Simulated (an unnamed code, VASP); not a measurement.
One calculation of CaF2, two programs

INCAR

```
SYSTEM = CaF2
PREC = Accurate ; ENCUT = 600
EDIFF = 1E-6 ; ISMEAR = -1
SIGMA = 0.05 ; LREAL = .False.
LASPH = .True. ; NELM = 120
ALGO = Normal ; ISIF = 2
LWAVE = .False. ; LCHARG = .False.
GGA = PS ; NBANDS = 19
GGA_COMPAT = .False.
```

Contents of KPOINTS:

```
regular mesh
0
Gamma
  8 8 8
  0 0 0
```

The input POSCAR:

```
CaF2
1.0
    0.0000000000      2.6940900700      2.6940900700
    2.6940900700      0.0000000000      2.6940900700
    2.6940900700      2.6940900700      0.0000000000
Ca F
1 2
Direct
    0.0000000000      0.0000000000      0.0000000000
    0.7500000000      0.7500000000      0.7500000000
    0.2500000000      0.2500000000      0.2500000000
```

Contents of input.yaml:

```yaml
crystal:
  lattice:
    - [0.0, 2.69409007, 2.69409007]
    - [2.69409007, 0.0, 2.69409007]
    - [2.69409007, 2.69409007, 0.0]
  atoms:
    - { symbol: Ca, position: [0.0, 0.0, 0.0] }
    - { symbol: F, position: [0.75, 0.75, 0.75] }
    - { symbol: F, position: [0.25, 0.25, 0.25] }
kpoints:
  mp_grid: { grid: [8, 8, 8] }
scf:
  occupations: { method: fermi_dirac, width: 0.05 }
hamiltonian:
  xc: pbesol
  pseudopotentials: { kind: all_electron, lapw: { basis_error: 0.002 } }
output:
  forces: true
  stress: true
  eigenvalues: true
```

Change from the starting cell: volume scaled by 0.96.

Alike in both runs: task single point; functional PBEsol; k mesh 8 × 8 × 8; occupations fermi-dirac, width 0.05 eV; no spin polarisation.

|  | VASP | unnamed code |
| --- | --- | --- |
| version | VASP 6.6.1 | unnamed code |
| potentials or method | VASP PAW PBE potentials, release 64 (Ca_sv, F), cutoff 600 eV | all-electron LAPW, scalar-relativistic |

```csv
,VASP,unnamed code,unnamed code less VASP
gap on the k mesh at the Fermi level (eV),7.33,7.34,+0.013
least direct gap on the mesh (eV),7.60,7.61,+0.012
pressure (GPa),2.0,1.6,-0.34
```

VASP's potentials were made for PBE, not for PBEsol. The unnamed code ran all-electron here, and VASP with PAW potentials.

Time and hardware:

|  | VASP | unnamed code |
| --- | --- | --- |
| wall time | not given | 4.7 s |
| run on | 1 core | 2 threads |
| processor | Intel Xeon 8259CL | AMD EPYC 7R43 (Zen 3) |
| launch command | `mpirun -np 1 vasp_std > vasp.out` | `dft run input.yaml --threads 2 --pin off --max-ram 6144MiB --backend cpu --events-out ev --progress --plain --runs-dir out` |

Each time is that of a single run on a shared host, so it is rough. A time includes anything else that the run computed. The unnamed code was a development build. These times show the scale of the cost.
